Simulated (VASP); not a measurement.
Runs of VASP 6.6.1 on GaN. The structure is that of space group F-43m (No. 216), or close to it. The cells are those of the table. 

```csv
level,potentials or basis,cell,smearing,gap on the mesh (eV),pressure (GPa)
PBE,"VASP PAW PBE potentials, release 64 (Ga_d, N)","a = 3.265, b = 3.265, c = 3.216 Å, angles 60.5, 60.5, 59.0°, 2 atoms",gaussian 0.05 eV,1.31,-4.8
RPBE,"VASP PAW PBE potentials, release 64 (Ga_d, N)","a = 3.241, b = 3.241, c = 3.168 Å, angles 60.7, 60.7, 58.5°, 2 atoms",gaussian 0.05 eV,1.52,3.8
PBE,"VASP PAW PBE potentials, release 64 (Ga_d, N)","a = 3.168, b = 3.168, c = 3.216 Å, angles 59.5, 59.5, 61.0°, 2 atoms",methfessel-paxton 0.05 eV,(c),5.5
LDA,"VASP PAW LDA potentials, release 64 (Ga_d, N)","a = 3.289, b = 3.289, c = 3.265 Å, angles 60.2, 60.2, 59.5°, 2 atoms",gaussian 0.05 eV,(b),-18.2
PBE,"VASP PAW PBE potentials, release 64 (Ga_d, N)","a = 3.217, b = 3.217, c = 3.168 Å, angles 60.5, 60.5, 59.0°, 2 atoms",gaussian 0.05 eV,(a),2.6
```

Alike in all rows: task single point; no spin polarisation; k mesh 10 × 10 × 10; cutoff (eV) 600.

Question: Fill in the values left out.

Answer: (a) 1.59; (b) 1.16; (c) 1.65.

Caveats: the cell stands under tension (at least some runs); the stress differs along the axes, from -0 to 6 GPa (at least some runs); the PAW data sets were made with another functional, which shifts forces and pressure a little (at least some runs); the cell stands under pressure (at least some runs).

A k mesh can miss the band edges, and the runs leave out spin-orbit coupling on Ga.

Wall-clock times with 2 atoms in the input: RPBE single point, 42 s; PBE single point (3 runs), 41 to 44 s each; LDA single point, 48 s. They ran on one MPI rank of AMD EPYC 7R13 (Zen 3). Launch command: `mpirun -np 1 vasp_std > vasp.out`. This isn't a like-for-like benchmark. The hosts were shared with other jobs.
